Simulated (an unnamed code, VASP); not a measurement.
SiO2 in VASP and in the unnamed code

The input INCAR:

```
SYSTEM = SiO2
PREC = Accurate ; ENCUT = 600
EDIFF = 1E-6 ; ISMEAR = 0
SIGMA = 0.02 ; LREAL = .FALSE.
LASPH = .TRUE. ; NELM = 120
ALGO = Normal ; ISIF = 2
LWAVE = .FALSE. ; LCHARG = .TRUE.
GGA = PS ; LELF = .TRUE.
LVHAR = .TRUE. ; NBANDS = 34
GGA_COMPAT = .FALSE.
```

KPOINTS

```
Automatic mesh
0
G
  9 9 6
  0 0 0
```

The input POSCAR:

```
SiO2
1.0
    4.9489673544      0.0000000000      0.0000000000
   -2.4744836772      4.2859314514      0.0000000000
    0.0000000000      0.0000000000      5.4416247716
Si O
3 6
Direct
    0.4703276556      0.0000000000      0.6666666667
    0.0000000000      0.4703276556      0.3333333333
    0.5296723444      0.5296723444      0.0000000000
    0.4125023444      0.2669910724      0.7854675671
    0.2669910724      0.4125023444      0.2145324329
    0.7330089276      0.1455112720      0.4521342337
    0.5874976556      0.8544887280      0.8811990996
    0.8544887280      0.5874976556      0.1188009004
    0.1455112720      0.7330089276      0.5478657663
```

Input for the unnamed code:

```yaml
crystal:
  lattice:
    - [4.9489673544, 0.0, 0.0]
    - [-2.4744836772, 4.2859314514, 0.0]
    - [0.0, 0.0, 5.4416247716]
  atoms:
    - { symbol: Si, position: [0.4703276556, 0.0, 0.6666666667] }
    - { symbol: Si, position: [0.0, 0.4703276556, 0.3333333333] }
    - { symbol: Si, position: [0.5296723444, 0.5296723444, 0.0] }
    - { symbol: O, position: [0.4125023444, 0.2669910724, 0.7854675671] }
    - { symbol: O, position: [0.2669910724, 0.4125023444, 0.2145324329] }
    - { symbol: O, position: [0.7330089276, 0.145511272, 0.4521342337] }
    - { symbol: O, position: [0.5874976556, 0.854488728, 0.8811990996] }
    - { symbol: O, position: [0.854488728, 0.5874976556, 0.1188009004] }
    - { symbol: O, position: [0.145511272, 0.7330089276, 0.5478657663] }
basis:
  ecutwfc: 420
kpoints:
  mp_grid: { grid: [9, 9, 6] }
hamiltonian:
  xc: pbesol
  pseudopotentials: { kind: paw, paw: { folder: soft_1 } }
scf:
  occupations: { method: gaussian, width: 0.02 }
output:
  forces: true
  stress: true
  eigenvalues: true
```

Alike in both runs: task single point; functional PBEsol; k mesh 9 × 9 × 6; occupations gaussian, width 0.02 eV; no spin polarisation.

|  | VASP | unnamed code |
| --- | --- | --- |
| version | VASP 6.6.1 | unnamed code |
| potentials or method | VASP PAW PBE potentials, release 64 (Si, O), cutoff 600 eV | scalar-relativistic, plane waves, PAW |
| valence electrons in the cell | 48 | 48 |

```tsv
	VASP	unnamed code	unnamed code less VASP
gap on the k mesh at the Fermi level (eV)	5.72	5.72	+0.002
least direct gap on the mesh (eV)	6.04	6.03	-0.002
pressure (GPa)	0.2	0.0	-0.24
rms of the force components (eV/Å)	0.007	0.000	-0.0072
```

VASP's potentials were made for PBE, not for PBEsol, and the unnamed code warns of the same on its side. Atom by atom the forces differ by 0.007 eV/Å (rms over components).

Run times:

|  | VASP | unnamed code |
| --- | --- | --- |
| wall time | not given | 2.8 s |
| run on | 1 core | 4 threads |
| processor | virtual AMD Turin | Intel Xeon 6975P-C (Granite Rapids) |
| launch command | `mpirun -np 1 vasp_std > vasp.out` | `dft run input.yaml --threads 4 --pin off --max-ram 10240MiB --backend cpu --events-out ev --progress --plain --runs-dir out` |

Each run was timed once on a host shared with other jobs, which can slow it. A run may also have computed things that aren't shown. The unnamed code was a development build. These times show the scale of the cost.
